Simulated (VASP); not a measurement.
# CaF2 (Fm-3m) in VASP: elastic constants with r2SCAN

Aim: the elastic constants of CaF2 with r2SCAN.

All numbers are computed with VASP 6.6.1; they aren't measurements. Logs are shortened: lines on timing, memory, paths and dates and some standing lists are left out, and cuts for length are marked.

## (1) The cell of the first run

Symmetry: Fm-3m, No. 225, cubic system. The conventional cell has a = 5.319 Å, b = 5.319 Å, c = 5.319 Å, α = 90.00°, β = 90.00°, γ = 90.00°. Ca (site symmetry m-3m) has 8 F at 2.30 Å within 3.0 Å. Within 3.0 Å of F (site symmetry -43m) lie 4 Ca at 2.30 Å and 6 F at 2.66 Å.

## (2) Elastic constants, r2SCAN

Contents of INCAR:

```
PREC = Accurate
ENCUT = 660
EDIFF = 1E-8
ISMEAR = 0
SIGMA = 0.01
LREAL = F
LASPH = T
NELM = 120
ALGO = Normal
ISIF = 3
LWAVE = F
LCHARG = F
METAGGA = R2SCAN
LMIXTAU = T
NBANDS = 19
IBRION = 6
NFREE = 2
POTIM = 0.015
NSW = 1
GGA_COMPAT = F
KPAR = 4
```

Contents of KPOINTS:

```
regular mesh
0
Gamma
  8 8 8
```

Contents of POSCAR:

```
CaF2
1.0
    0.0000000000      2.6593650260      2.6593650260
    2.6593650260      0.0000000000      2.6593650260
    2.6593650260      2.6593650260      0.0000000000
Ca F
1 2
Direct
    0.0000000000      0.0000000000      0.0000000000
    0.2500000000      0.2500000000      0.2500000000
    0.7500000000      0.7500000000      0.7500000000
```

Potentials or basis: VASP PAW PBE potentials, release 64 (Ca_sv, F).

On the command line:

```sh
> cat potpaw_PBE.64/Ca_sv/POTCAR potpaw_PBE.64/F/POTCAR > POTCAR
> mpirun -np 4 vasp_std > vasp.out
```

OUTCAR:

```text
PREC = Accurate
   ENCUT = 660
   EDIFF = 1E-8
   ISMEAR = 0
   LREAL = F
   LASPH = T
   NELM = 120
   ISIF = 3
   METAGGA = R2SCAN
   IBRION = 6
   NFREE = 2
   POTIM = 0.015
   NSW = 1

 ion  position               nearest neighbor table
   1  0.000  0.000  0.000-   2 2.30   3 2.30   3 2.30   3 2.30   3 2.30   2 2.30   2 2.30   2 2.30

   2  0.250  0.250  0.250-   1 2.30   1 2.30   1 2.30   1 2.30
   3  0.750  0.750  0.750-   1 2.30   1 2.30   1 2.30   1 2.30

  LATTYP: Found a face centered cubic cell.
 ALAT       =     5.3187300520

  Lattice vectors:

 A1 = (   0.0000000000,   2.6593650260,   2.6593650260)
 A2 = (   2.6593650260,   0.0000000000,   2.6593650260)
 A3 = (   2.6593650260,   2.6593650260,   0.0000000000)

Analysis of symmetry for initial positions (statically):
=====================================================================
 Subroutine PRICEL returns:
 Original cell was already a primitive cell.

 Routine SETGRP: Setting up the symmetry group for a
 face centered cubic supercell.

 Subroutine GETGRP returns: Found 48 space group operations
 (whereof 48 operations were pure point group operations)
 out of a pool of 48 trial point group operations.

The static configuration has the point symmetry O_h .

Analysis of symmetry for dynamics (positions and initial velocities):
=====================================================================
 Subroutine PRICEL returns:
 Original cell was already a primitive cell.

 Routine SETGRP: Setting up the symmetry group for a
 face centered cubic supercell.

 Subroutine GETGRP returns: Found 48 space group operations
 (whereof 48 operations were pure point group operations)
 out of a pool of 48 trial point group operations.

The dynamic configuration has the point symmetry O_h .

 Subroutine INISYM returns: Found 48 space group operations
 (whereof 48 operations are pure point group operations),
 and found     1 'primitive' translations

----------------------------------------------------------------------------------------

                                     Primitive cell

  volume of cell :      37.6152

  direct lattice vectors                    reciprocal lattice vectors
     0.000000000  2.659365026  2.659365026    -0.188014806  0.188014806  0.188014806
     2.659365026  0.000000000  2.659365026     0.188014806 -0.188014806  0.188014806
     2.659365026  2.659365026  0.000000000     0.188014806  0.188014806 -0.188014806

  length of vectors
     3.760910087  3.760910087  3.760910087     0.325651197  0.325651197  0.325651197

  position of ions in fractional coordinates (direct lattice)
     0.000000000  0.000000000  0.000000000
     0.250000000  0.250000000  0.250000000
     0.750000000  0.750000000  0.750000000

  ion indices of the primitive-cell ions
   primitive index   ion index
                 1           1
                 2           2
                 3           3

----------------------------------------------------------------------------------------

 KPOINTS: regular mesh

Automatic generation of k-mesh.
 Grid dimensions read from file:
 generate k-points for:    8    8    8

 Generating k-lattice:

  Cartesian coordinates                     Fractional coordinates (reciprocal lattice)
    -0.023501851  0.023501851  0.023501851     0.125000000  0.000000000  0.000000000
     0.023501851 -0.023501851  0.023501851     0.000000000  0.125000000  0.000000000
     0.023501851  0.023501851 -0.023501851     0.000000000  0.000000000  0.125000000

  Length of vectors
     0.040706400  0.040706400  0.040706400

  Shift w.r.t. Gamma in fractional coordinates (k-lattice)
     0.000000000  0.000000000  0.000000000

 Subroutine IBZKPT returns following result:
 ===========================================

 Found     29 irreducible k-points:

 Following reciprocal coordinates:
            Coordinates               Weight
  0.000000  0.000000  0.000000      1.000000
[... 52 lines left out ...]
   PSTRESS=    0.0 pullay stress
   NELECT =      24.0000    total number of electrons
   NUPDOWN=      -1.0000    fix difference up-down
   EMIN   =  10.00;   EMAX   =-10.00  energy-range for DOS
   EFERMI =   0.00;   METHOD = LEGACY
   ISMEAR =     0;   SIGMA  =   0.01  broadening in eV -4-tet -1-fermi 0-gaus
   EFERMI_NEDOS =   21; number of points for ismear=-14 and -15
   IALGO  =     38    algorithm
   IMIX   =      4    mixing-type and parameters
     AMIX     =   0.40;   BMIX     =  1.00
     AMIX_MAG =   1.60;   BMIX_MAG =  1.00
  volume/ion in A,a.u.               =      12.54        84.61
  Fermi-wavevector in a.u.,A,eV,Ry     =   1.409367  2.663317 27.025444  1.986314
  Thomas-Fermi vector in A             =   2.531430
   LORBIT       =      0    0 simple, 1 ext, 2 COOP (PROOUT), +10 PAW based schemes
   METAGGA = R2SCAN    functional components
   LHFCALC =     F    Hartree Fock is set to
   AEXX    =    0.0000 exact exchange contribution
   IVDW    =     0    specifies the selected vdW correction
   LEPSILON=     F    determine dielectric tensor
   LRPA    =     F    only Hartree local field effects (RPA)
 finite differences with symmetry
 non-spin polarized calculation
 Gauss-broadening in eV      SIGMA  =   0.01
  energy-cutoff  :      660.00
  volume of cell :       37.62
 maximum number of plane-waves:      1472
   NGX = 15   NGY = 15   NGZ = 15

--------------------------------------- Ionic step        1  -------------------------------------------

 number of electron      24.0000000 magnetization

 Free energy of the ion-electron system (eV)
  ---------------------------------------------------
  ext. energy  EPLUGINS =         0.00000000
  ---------------------------------------------------
  free energy    TOTEN  =       -25.88780041 eV

  energy without entropy =      -25.88780041  energy(sigma->0) =      -25.88780041

------------------------ aborting loop because EDIFF is reached ----------------------------------------

  FORCE on cell =-STRESS in cart. coord.  units (eV):
  Direction    XX          YY          ZZ          XY          YZ          ZX
  --------------------------------------------------------------------------------------
  -------------------------------------------------------------------------------------
  Total        1.8023755      1.8023755      1.8023755      0.0000000      0.0000000     -0.0000000
  in kB       76.7700821     76.7700821     76.7700821      0.0000000      0.0000000     -0.0000000
  external PRESSURE =      76.7700821 kB  Pullay stress =       0.0000000 kB
[... 92 lines left out ...]
  FREE ENERGIE OF THE ION-ELECTRON SYSTEM (eV)
  ---------------------------------------------------
  free  energy   TOTEN  =       -25.8550366654 eV

  energy  without entropy=      -25.8550366654  energy(sigma->0) =      -25.85503667

[... ionic steps 4 to 14 ...]

--------------------------------------- Ionic step       15  -------------------------------------------

 number of electron      24.0000000 magnetization

------------------------ aborting loop because EDIFF is reached ----------------------------------------
[... 69 lines left out ...]
--------------------------------------- Ionic step       17  -------------------------------------------

 number of electron      24.0000001 magnetization

 Free energy of the ion-electron system (eV)
  ---------------------------------------------------
  ext. energy  EPLUGINS =         0.00000000
  ---------------------------------------------------
  free energy    TOTEN  =       -25.88706718 eV

  energy without entropy =      -25.88706718  energy(sigma->0) =      -25.88706718

 E-fermi :  -1.0335     XC(G=0): -10.6794

 val. band max:       -1.1043134369   @ k =   0.0000   0.5000   0.5000
 cond. band min:       7.3309819936   @ k =   0.0000   0.0000   0.0000
 fundamental gap:      8.4352954305
 Fermi energy:        -1.0335068500

 k-point     1 :       0.0000    0.0000    0.0000
  band No.  band energies     occupation
      1     -37.9678      2.00000
      2     -22.3686      2.00000
      3     -21.4972      2.00000
      4     -18.0280      2.00000
      5     -18.0279      2.00000
      6     -18.0278      2.00000
[... 505 lines left out ...]
      6     -17.6256      2.00000
[... 11 lines left out ...]
     18      12.6770      0.00000
     19      15.2053      0.00000

 [... further k-points ...]

------------------------ aborting loop because EDIFF is reached ----------------------------------------

  FORCE on cell =-STRESS in cart. coord.  units (eV):
  Direction    XX          YY          ZZ          XY          YZ          ZX
  --------------------------------------------------------------------------------------
  -------------------------------------------------------------------------------------
  Total        1.8051476      1.8042568      1.8042568      0.0000000      0.0762603      0.0000000
  in kB       76.8881575     76.8502155     76.8502155      0.0000000      3.2482190      0.0000000
  external PRESSURE =      76.8628628 kB  Pullay stress =       0.0000000 kB
[... 18 lines left out ...]
  FREE ENERGIE OF THE ION-ELECTRON SYSTEM (eV)
  ---------------------------------------------------
  free  energy   TOTEN  =       -25.8870671791 eV

  energy  without entropy=      -25.8870671791  energy(sigma->0) =      -25.88706718

 INTERNAL STRAIN TENSORS FROM STRAINED CELLS
 ============================================

 INTERNAL STRAIN TENSOR FOR ION    1 for displacements in x,y,z  (eV/Angst):
          X           Y           Z          XY          YZ          ZX
  --------------------------------------------------------------------------------
  x    -0.00000    -0.00000     0.00000     0.00000     0.00000     0.00000
  y    -0.00000    -0.00000     0.00000    -0.00000     0.00000     0.00000
  z     0.00000     0.00000     0.00000    -0.00000     0.00000     0.00000

 INTERNAL STRAIN TENSORS FROM DISPLACED ATOMS
 ============================================

 INTERNAL STRAIN TENSOR FOR ION    1 for displacements in x,y,z  (eV/Angst):
          X           Y           Z          XY          YZ          ZX
  --------------------------------------------------------------------------------
  x     0.00000     0.00000     0.00000     0.00000     0.00000     0.00000
  y     0.00000     0.00000     0.00000     0.00000     0.00000     0.00000
  z     0.00000     0.00000     0.00000     0.00000     0.00000     0.00000

 INTERNAL STRAIN TENSOR FOR ION    3 for displacements in x,y,z  (eV/Angst):
          X           Y           Z          XY          YZ          ZX
  --------------------------------------------------------------------------------
  x    -0.00000    -0.00000    -0.00000     0.00000     5.08346     0.00000
  y     0.00000    -0.00000     0.00000     0.00000     0.00000     5.08346
  z    -0.00000    -0.00000    -0.00000     5.08346     0.00000     0.00000

 Eigenvectors and eigenvalues of the dynamical matrix
 ----------------------------------------------------

   1 f  =   11.060447 THz    69.494839 2PiTHz  368.936805 cm-1    45.742313 meV
             X         Y         Z           dx          dy          dz
      0.000000  0.000000  0.000000     0.000000   -0.000000   -0.000000
      1.329683  1.329683  1.329683    -0.328434    0.589877    0.210183
      3.989048  3.989048  3.989048     0.328434   -0.589877   -0.210183
[... 43 lines left out ...]
   9 f/i=    0.003431 THz     0.021560 2PiTHz    0.114461 cm-1     0.014191 meV
             X         Y         Z           dx          dy          dz
      0.000000  0.000000  0.000000     0.618927   -0.357810    0.050890
      1.329683  1.329683  1.329683     0.425826   -0.246176    0.035012
      3.989048  3.989048  3.989048     0.425826   -0.246176    0.035012

--------------------------------------------------------------------------------------------------------

 ELASTIC MODULI CONTR FROM IONIC RELAXATION (kBar)
 Direction    XX          YY          ZZ          XY          YZ          ZX
 --------------------------------------------------------------------------------
 XX          -0.0000     -0.0000     -0.0000      0.0000      0.0000     -0.0000
 YY          -0.0000     -0.0000     -0.0000      0.0000      0.0000      0.0000
 ZZ          -0.0000     -0.0000     -0.0000      0.0000      0.0000     -0.0000
 XY           0.0000      0.0000      0.0000   -231.4961      0.0000     -0.0000
 YZ           0.0000      0.0000      0.0000      0.0000   -231.4961     -0.0000
 ZX          -0.0000      0.0000     -0.0000     -0.0000      0.0000   -231.4961
 --------------------------------------------------------------------------------

 TOTAL ELASTIC MODULI (kBar)
 Direction    XX          YY          ZZ          XY          YZ          ZX
 --------------------------------------------------------------------------------
 XX        2050.3951    735.6058    735.6058     -0.0000      0.0000      0.0000
 YY         735.6058   2050.3951    735.6058      0.0000     -0.0000     -0.0000
 ZZ         735.6058    735.6058   2050.3951      0.0000     -0.0000     -0.0000
 XY          -0.0000      0.0000      0.0000    432.1605      0.0000     -0.0000
 YZ           0.0000     -0.0000     -0.0000      0.0000    432.1605     -0.0000
 ZX           0.0000     -0.0000     -0.0000     -0.0000      0.0000    432.1605
 --------------------------------------------------------------------------------
```

Wall time 14 min (4 MPI ranks of Intel Xeon Platinum 8488C (Sapphire Rapids), shared host); peak memory 0.39 GiB.

What came out:

```
Elastic constants C11, C12, C44                         : 213, 81, 43 GPa
Voigt bulk modulus                                      : 125 GPa
Highest phonon frequency at Γ, LO-TO splitting left out : 369 cm⁻¹
```

Phonon frequencies in cm⁻¹ (negative: imaginary):
```csv
q point,frequencies
"(0.000, 0.000, 0.000)",0 0 0 322 322 322 369 369 369
```

Elastic tensor in Voigt notation (GPa, in the Cartesian axes of the cell as first typed):
```
213  81  81   0   0   0
 81 213  81   0   0   0
 81  81 213   0   0   0
  0   0   0  43   0   0
  0   0   0   0  43   0
  0   0   0   0   0  43
```

Clamped-ion elastic tensor (GPa):
```
213  81  81   0   0   0
 81 213  81   0   0   0
 81  81 213   0   0   0
  0   0   0  66   0   0
  0   0   0   0  66   0
  0   0   0   0   0  66
```

On the elastic constants: the cell is under a pressure of 7.7 GPa, the mean of the first three numbers on the first "in kB" line of OUTCAR. With IBRION = 6, VASP's tables follow a convention in which the nine constants of the upper-left block (C11, C12, …, C33) lack the cell's pressure, while stability, moduli and sound speeds follow from the slopes of stress against strain, which include it. So 7.7 GPa was added to those nine, and the others, such as C44, are unchanged. That makes C11 213 GPa in place of 205, and the Voigt bulk modulus 125 GPa in place of 117. The table in the OUTCAR excerpt is as VASP printed it.

Caveat: the cell is under stress, which shifts elastic constants; the PAW data sets were made with another functional, which shifts forces and pressure a little.
